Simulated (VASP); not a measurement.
# Ti4AlC3 (P6_3/mmc) in VASP: single point with LDA

Aim: the single point of Ti4AlC3 with LDA.

All numbers are computed with VASP 6.6.1; they aren't measurements. Logs are shortened: lines on timing, memory, paths and dates and some standing lists are left out, and cuts for length are marked.

## 1. The cell of the first run

It takes space group P6_3/mmc (No. 194, hexagonal). The conventional cell has a = 3.031 Å, b = 3.031 Å, c = 23.170 Å, α = 90.00°, β = 90.00°, γ = 120.00°. Ti (site symmetry 3m) has 6 C at 2.11 to 2.19 Å within 2.8 Å. Within 2.7 Å of Ti (site symmetry 3m) lie 3 C at 2.04 Å. Al (site symmetry -6m2) has 6 Ti at 2.85 Å and 6 Al at 3.03 Å and 6 C at 3.73 Å within 3.8 Å. C (site symmetry -3m) has 6 Ti at 2.11 Å within 2.8 Å. Within 2.7 Å of C (site symmetry 3m) lie 6 Ti at 2.04 to 2.19 Å.

## 2. Single point, LDA

INCAR reads:

```
SYSTEM = Ti4AlC3
PREC = Accurate ; ENCUT = 520
EDIFF = 1E-7 ; ISMEAR = 0
SIGMA = 0.1 ; LREAL = Auto
LASPH = .True. ; NELM = 80
ALGO = Normal ; ISIF = 2
LWAVE = .False. ; LCHARG = .False.
NBANDS = 77
```

KPOINTS reads:

```
regular mesh
0
Gamma
  15 15 2
  0 0 0
```

POSCAR reads:

```
Ti4AlC3
1.0
    3.0312280206      0.0000000000      0.0000000000
   -1.5156140103      2.6251204705      0.0000000000
    0.0000000000      0.0000000000     23.1698452068
Ti Al C
8 2 6
Direct
    0.3333333333      0.6666666667      0.0509924358
    0.6666666667      0.3333333333      0.9490075642
    0.6666666667      0.3333333333      0.5509924358
    0.3333333333      0.6666666667      0.4490075642
    0.0000000000      0.0000000000      0.1531037445
    0.0000000000      0.0000000000      0.8468962555
    0.0000000000      0.0000000000      0.6531037445
    0.0000000000      0.0000000000      0.3468962555
    0.3333333333      0.6666666667      0.2500000000
    0.6666666667      0.3333333333      0.7500000000
    0.0000000000      0.0000000000      0.0000000000
    0.0000000000      0.0000000000      0.5000000000
    0.6666666667      0.3333333333      0.1079193106
    0.3333333333      0.6666666667      0.8920806894
    0.3333333333      0.6666666667      0.6079193106
    0.6666666667      0.3333333333      0.3920806894
```

Potentials or basis: VASP PAW LDA potentials, release 64 (Ti_sv, Al, C).

Started as:

```sh
$ cat potpaw_LDA.64/Ti_sv/POTCAR potpaw_LDA.64/Al/POTCAR potpaw_LDA.64/C/POTCAR > POTCAR
$ mpirun -np 1 vasp_std > vasp.out
```

OUTCAR:

```text
SYSTEM = Ti4AlC3
   PREC = Accurate
   ENCUT = 520
   EDIFF = 1E-7
   ISMEAR = 0
   LREAL = Auto
   LASPH = .True.
   NELM = 80
   ISIF = 2

 ion  position               nearest neighbor table
   1  0.333  0.667  0.051-  11 2.11  11 2.11  11 2.11  13 2.19  13 2.19  13 2.19
   2  0.667  0.333  0.949-  11 2.11  11 2.11  11 2.11  14 2.19  14 2.19  14 2.19
   3  0.667  0.333  0.551-  12 2.11  12 2.11  12 2.11  15 2.19  15 2.19  15 2.19
   4  0.333  0.667  0.449-  12 2.11  12 2.11  12 2.11  16 2.19  16 2.19  16 2.19
   5  0.000  0.000  0.153-  13 2.04  13 2.04  13 2.04   9 2.85   9 2.85   9 2.85
   6  0.000  0.000  0.847-  14 2.04  14 2.04  14 2.04  10 2.85  10 2.85  10 2.85
[... 8 lines left out ...]
  15  0.333  0.667  0.608-   7 2.04   7 2.04   7 2.04   3 2.19   3 2.19   3 2.19
  16  0.667  0.333  0.392-   8 2.04   8 2.04   8 2.04   4 2.19   4 2.19   4 2.19

  LATTYP: Found a hexagonal cell.
 ALAT       =     3.0312280206
 C/A-ratio  =     7.6437156985

  Lattice vectors:

 A1 = (   3.0312280206,   0.0000000000,   0.0000000000)
 A2 = (  -1.5156140103,   2.6251204705,   0.0000000000)
 A3 = (   0.0000000000,   0.0000000000,  23.1698452068)

Analysis of symmetry for initial positions (statically):
=====================================================================
 Subroutine PRICEL returns:
 Original cell was already a primitive cell.

 Routine SETGRP: Setting up the symmetry group for a
 hexagonal supercell.

 Subroutine GETGRP returns: Found 24 space group operations
 (whereof 12 operations were pure point group operations)
 out of a pool of 24 trial point group operations.

The static configuration has the point symmetry D_3d.
 The point group associated with its full space group is D_6h.

Analysis of symmetry for dynamics (positions and initial velocities):
=====================================================================
 Subroutine PRICEL returns:
 Original cell was already a primitive cell.

 Routine SETGRP: Setting up the symmetry group for a
 hexagonal supercell.

 Subroutine GETGRP returns: Found 24 space group operations
 (whereof 12 operations were pure point group operations)
 out of a pool of 24 trial point group operations.

The dynamic configuration has the point symmetry D_3d.
 The point group associated with its full space group is D_6h.

 Subroutine INISYM returns: Found 24 space group operations
 (whereof 12 operations are pure point group operations),
 and found     1 'primitive' translations

----------------------------------------------------------------------------------------

                                     Primitive cell

[... 128 lines left out ...]
   PSTRESS=    0.0 pullay stress
   NELECT =     126.0000    total number of electrons
   NUPDOWN=      -1.0000    fix difference up-down
   EMIN   =  10.00;   EMAX   =-10.00  energy-range for DOS
   EFERMI =   0.00;   METHOD = LEGACY
   ISMEAR =     0;   SIGMA  =   0.10  broadening in eV -4-tet -1-fermi 0-gaus
   EFERMI_NEDOS =   21; number of points for ismear=-14 and -15
   IALGO  =     38    algorithm
   IMIX   =      4    mixing-type and parameters
     AMIX     =   0.40;   BMIX     =  1.00
     AMIX_MAG =   1.60;   BMIX_MAG =  1.00
  volume/ion in A,a.u.               =      11.52        77.76
  Fermi-wavevector in a.u.,A,eV,Ry     =   1.442009  2.725002 28.291824  2.079390
  Thomas-Fermi vector in A             =   2.560577
   LORBIT       =      0    0 simple, 1 ext, 2 COOP (PROOUT), +10 PAW based schemes
   GGA     = CA    functional components
   LHFCALC =     F    Hartree Fock is set to
   AEXX    =    0.0000 exact exchange contribution
   IVDW    =     0    specifies the selected vdW correction
   LEPSILON=     F    determine dielectric tensor
   LRPA    =     F    only Hartree local field effects (RPA)
 non-spin polarized calculation
 Gauss-broadening in eV      SIGMA  =   0.10
  energy-cutoff  :      520.00
  volume of cell :      184.37
 maximum number of plane-waves:      5019
 NGX is ok and might be reduce to    24

 number of electron     125.9999997 magnetization

 Free energy of the ion-electron system (eV)
  ---------------------------------------------------
  ext. energy  EPLUGINS =         0.00000000
  ---------------------------------------------------
  free energy    TOTEN  =      -151.43347213 eV

  energy without entropy =     -151.41278505  energy(sigma->0) =     -151.42312859

 E-fermi :   8.9024     XC(G=0): -12.3910

 val. band max:        8.8969922796   @ k =   0.3333   0.2000   0.0000
 cond. band min:       8.9202278430   @ k =   0.1333   0.0667   0.5000
 fundamental gap:      0.0232355634
 Fermi energy:         8.9023544677

 k-point     1 :       0.0000    0.0000    0.0000
  band No.  band energies     occupation
      1     -46.8807      2.00000
      2     -46.8807      2.00000
      3     -46.8467      2.00000
      4     -46.8467      2.00000
      5     -46.8075      2.00000
      6     -46.8075      2.00000
[... 1861 lines left out ...]
     74      11.7392      0.00000
     75      11.7887      0.00000

 [... further k-points ...]

 [bands above 75 left out]

------------------------ aborting loop because EDIFF is reached ----------------------------------------

  FORCE on cell =-STRESS in cart. coord.  units (eV):
  Direction    XX          YY          ZZ          XY          YZ          ZX
  --------------------------------------------------------------------------------------
  -------------------------------------------------------------------------------------
  Total        0.6430793      0.6430793      0.5991689      0.0000000      0.0000000      0.0000000
  in kB        5.5883569      5.5883569      5.2067756      0.0000000      0.0000000      0.0000000
  external PRESSURE =       5.4611631 kB  Pullay stress =       0.0000000 kB

 VOLUME and BASIS-vectors are now :
 -----------------------------------------------------------------------------
  energy-cutoff  :      520.00
  volume of cell :      184.37
      direct lattice vectors                 reciprocal lattice vectors
     3.031228021  0.000000000  0.000000000     0.329899299  0.190467449  0.000000000
    -1.515614010  2.625120471  0.000000000     0.000000000  0.380934899  0.000000000
     0.000000000  0.000000000 23.169845207     0.000000000  0.000000000  0.043159546

 POSITION                                       TOTAL-FORCE (eV/Angst)
 -----------------------------------------------------------------------------------
     -0.00000      1.75008      1.18149        -0.000000     -0.000000      0.024952
      1.51561      0.87504     21.98836        -0.000000      0.000000     -0.024952
      1.51561      0.87504     12.76641        -0.000000     -0.000000      0.024952
     -0.00000      1.75008     10.40344        -0.000000      0.000000     -0.024952
      0.00000      0.00000      3.54739        -0.000000      0.000000      0.053163
      0.00000      0.00000     19.62246         0.000000      0.000000     -0.053163
[... 8 lines left out ...]
     -0.00000      1.75008     14.08540        -0.000000      0.000000     -0.025913
      1.51561      0.87504      9.08445         0.000000     -0.000000      0.025913
 -----------------------------------------------------------------------------------
    total drift:                               -0.000000      0.000000     -0.000000

  FREE ENERGIE OF THE ION-ELECTRON SYSTEM (eV)
  ---------------------------------------------------
  free  energy   TOTEN  =      -151.4334721338 eV

  energy  without entropy=     -151.4127850510  energy(sigma->0) =     -151.42312859
```

Run time: 22 min. Hardware: 1 thread of Intel Xeon Platinum 8559C (Emerald Rapids), shared host; peak memory 0.57 GiB.

What came out:

- Free energy: -151.4335 eV
- Pressure: 0.5 GPa
- Largest force: 0.053 eV/Å
- Band gap on the k mesh: zero (bands 63 and 64 overlap by 1.65 eV)

Forces in eV/Å, atoms in the order of the input:
```
Ti   0.000  0.000  0.025
Ti   0.000  0.000 -0.025
Ti   0.000  0.000  0.025
Ti   0.000  0.000 -0.025
Ti   0.000  0.000  0.053
Ti   0.000  0.000 -0.053
Ti   0.000  0.000  0.053
Ti   0.000  0.000 -0.053
Al   0.000  0.000  0.000
Al   0.000  0.000  0.000
C    0.000  0.000  0.000
C    0.000  0.000  0.000
C    0.000  0.000 -0.026
C    0.000  0.000  0.026
C    0.000  0.000 -0.026
C    0.000  0.000  0.026
```

The gap in the log of VASP goes by the Fermi energy; the results here count the filled bands.